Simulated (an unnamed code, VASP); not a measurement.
**Two plane-wave programs on Ga3Sb2As**

The input INCAR:

```
SYSTEM = Ga3Sb2As
PREC     = Accurate       ! precision mode
ENCUT    = 520            ! plane-wave cutoff, eV
EDIFF    = 1E-6           ! SCF threshold, eV
ISMEAR   = 0              ! smearing method
SIGMA    = 0.1            ! smearing width, eV
LREAL    = .FALSE.        ! projectors in reciprocal space
LASPH    = .TRUE.         ! aspherical terms in the spheres
NELM     = 80             ! most SCF steps
ALGO     = Normal         ! electronic algorithm
ISIF     = 2              ! what is computed and relaxed
LWAVE    = .FALSE.        ! write WAVECAR
LCHARG   = .TRUE.         ! write CHGCAR
GGA      = PE             ! functional
LELF     = .TRUE.         ! ELF
LVHAR    = .TRUE.       
NBANDS   = 36             ! bands
```

KPOINTS

```
regular mesh
0
G
  6 6 6
  0 0 0
```

The input POSCAR:

```
Ga3Sb2As
1.0
   -2.0191846700      2.0191846700      8.5666750300
    2.0191846700     -2.0191846700      8.5666750300
    2.0191846700      2.0191846700     -8.5666750300
Ga Sb As
3 2 1
Direct
    0.8333333300      0.8333333300      0.0000000000
    0.5000000000      0.5000000000      0.0000000000
    0.1666666700      0.1666666700      0.0000000000
    0.5833333300      0.0833333300      0.5000000000
    0.9166666700      0.4166666700      0.5000000000
    0.2500000000      0.7500000000      0.5000000000
```

Input for the unnamed code:

```yaml
crystal:
  lattice:
    - [-2.01918467, 2.01918467, 8.56667503]
    - [2.01918467, -2.01918467, 8.56667503]
    - [2.01918467, 2.01918467, -8.56667503]
  atoms:
    - { symbol: Ga, position: [0.83333333, 0.83333333, 0.0] }
    - { symbol: Ga, position: [0.5, 0.5, 0.0] }
    - { symbol: Ga, position: [0.16666667, 0.16666667, 0.0] }
    - { symbol: Sb, position: [0.58333333, 0.08333333, 0.5] }
    - { symbol: Sb, position: [0.91666667, 0.41666667, 0.5] }
    - { symbol: As, position: [0.25, 0.75, 0.5] }
basis:
  ecutwfc: 420
kpoints:
  mp_grid: { grid: [6, 6, 6] }
hamiltonian:
  xc: pbe
scf:
  occupations: { method: gaussian, width: 0.1 }
  lower_state_search: "off"
output:
  forces: true
  stress: true
  eigenvalues: true
```

Alike in both runs: task single point; functional PBE; k mesh 6 × 6 × 6; occupations gaussian, width 0.1 eV; no spin polarisation.

|  | VASP | unnamed code |
| --- | --- | --- |
| version | VASP 6.6.1 | unnamed code |
| potentials or method | VASP PAW PBE potentials, release 64 (Ga_d, Sb, As) | scalar-relativistic, plane waves, PAW |
| plane-wave cutoff (eV) | 520 | 420 |
| valence electrons in the cell | 54 | 84 |

|  | VASP | unnamed code | unnamed code less VASP |
| --- | --- | --- | --- |
| gap on the k mesh at the Fermi level (eV) | 0.67 | 0.68 | +0.012 |
| least direct gap on the mesh (eV) | 0.67 | 0.68 | +0.012 |
| pressure (GPa) | 14.3 | 14.1 | -0.18 |
| traceless stress, the component that is largest in VASP (GPa) | -0.36 | -0.36 | +0.004 |
| rms of the force components (eV/Å) | 0.541 | 0.540 | -0.0008 |

Atom by atom the forces differ by 0.001 eV/Å (rms over components). VASP's potentials hold 54 valence electrons a cell and the unnamed code's 84, so a difference there can come from the potentials and not from the codes.

Neither program's run includes spin-orbit coupling.

Run times:

|  | unnamed code | VASP |
| --- | --- | --- |
| wall time | 37 s | not given |
| run on | 1 thread | 1 core |
| processor | Intel Xeon at 2.5 GHz (Skylake/Cascade Lake) | AMD EPYC 9R45 (Zen 5) |
| launch command | `dft run input.yaml --threads 1 --pin off --max-ram 2560MiB --backend cpu --events-out ev --progress --plain --runs-dir out` | `mpirun -np 1 vasp_std > vasp.out` |

Each time is that of a single run on a host shared with other jobs, which can slow it. A run may also have computed things that aren't shown. The unnamed code was a development build. These times show the scale of the cost.
